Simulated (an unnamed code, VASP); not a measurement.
CuO in VASP and in the unnamed code

```xyz
4
Lattice="1.9910 -2.1536 0.0000 1.9910 2.1536 0.0000 0.0000 0.0000 5.1559" Properties=species:S:1:pos:R:3 pbc="T T T"
Cu    0.9955    1.0768    0.0000
Cu    0.9955   -1.0768    2.5780
O     1.9910    0.0000    1.2890
O     1.9910    0.0000    3.8669
```

Alike in both runs: task single point; functional r2SCAN; k mesh 4 × 4 × 4; occupations gaussian, width 0.1 eV; collinear spin.

```csv
,VASP,unnamed code
version,VASP 6.6.1,unnamed code
potentials or method,"VASP PAW PBE potentials, release 64 (Cu_sv_GW, O)","scalar-relativistic, plane waves, PAW"
plane-wave cutoff (eV),900,500
valence electrons in the cell,50,50
```

```tsv
	VASP	unnamed code	unnamed code less VASP
gap on the k mesh at the Fermi level (eV)	none	none	-
pressure (GPa)	-5.2	-5.0	+0.20
traceless stress, the component that is largest in VASP (GPa)	0.92	0.95	+0.028
net moment per atom (μB)	0.00	0.00	0.000
```

VASP's potentials were made for PBE, not for r2SCAN. A gap of «none» marks a metal or a gap that the smearing closes. The unnamed code's warnings: seeded moment not kept, stability check not made.

The k mesh is coarse, so the values compare programs but aren't converged.

Run times:

|  | VASP | unnamed code |
| --- | --- | --- |
| wall time | not given | 71 s |
| run on | 1 core | 1 thread |
| processor | Intel Xeon 6975P-C (Granite Rapids) | Intel Xeon at 2.5 GHz (Skylake/Cascade Lake) |
| launch command | `mpirun -np 1 vasp_std > vasp.out` | `dft run input.yaml --threads 1 --pin off --max-ram 2560MiB --backend cpu --events-out ev --progress --plain --runs-dir out` |

Each time is that of a single run on a shared host, so it is rough. A run may also have computed things that aren't shown. The unnamed code was a development build. These times show the scale of the cost.
